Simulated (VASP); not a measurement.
# GaSb: single point with PBE

System: GaSb.

```xyz
12
Lattice="4.3942 0.0000 0.0000 -2.1971 3.8055 0.0000 0.0000 0.0000 21.5271" Properties=species:S:1:pos:R:3 pbc="T T T"
Ga    0.0000    0.0000    0.0000
Ga    0.0000    2.5370    3.5878
Ga    2.1971    1.2685    7.1757
Ga    0.0000    0.0000   10.7635
Ga    0.0000    2.5370   14.3514
Ga    2.1971    1.2685   17.9392
Sb    0.0000    0.0000    2.6909
Sb    0.0000    2.5370    6.2787
Sb    2.1971    1.2685    9.8666
Sb    0.0000    0.0000   13.4544
Sb    0.0000    2.5370   17.0423
Sb    2.1971    1.2685   20.6301
```

```json
{
 "Program": "VASP 6.6.1",
 "Task": "single point",
 "Functional": "PBE",
 "Potentials or basis": "VASP PAW PBE potentials, release 64 (Ga_d, Sb)",
 "Cutoff": "400 eV",
 "k mesh": "9 × 9 × 2",
 "Occupations": "gaussian, width 0.03 eV",
 "Spin": "no spin polarisation"
}
```

```yaml
Pressure: -0.1 GPa
Band_gap_on_the_k_mesh: zero (filled and empty bands touch)
```

Forces on the atoms (eV/Å):
```
Ga   0.000  0.000 -0.002
Ga   0.000  0.000 -0.002
Ga   0.000  0.000 -0.002
Ga   0.000  0.000 -0.002
Ga   0.000  0.000 -0.002
Ga   0.000  0.000 -0.002
Sb   0.000  0.000  0.002
Sb   0.000  0.000  0.002
Sb   0.000  0.000  0.002
Sb   0.000  0.000  0.002
Sb   0.000  0.000  0.002
Sb   0.000  0.000  0.002
```

Levels at points of the mesh, in eV from the Fermi level:
| k point | band 51 | band 52 | band 53 | band 54 | band 55 | band 56 | band 57 | band 58 |
| --- | --- | --- | --- | --- | --- | --- | --- | --- |
| (0.00, 0.00, 0.00) | -0.38 | -0.30 | -0.01 | -0.01 | -0.01 | 0.30 | 0.48 | 0.48 |
| (0.00, 0.00, 0.50) | -0.12 | -0.12 | -0.12 | -0.12 | 0.35 | 0.35 | 0.69 | 0.69 |

Wall time 7.5 min on 1 thread of Oxide Virtual Turin-like Processor, with other jobs on the host, peak memory 0.46 GiB.

Caveat: spin-orbit coupling is left out, which moves the levels of the heavy elements.
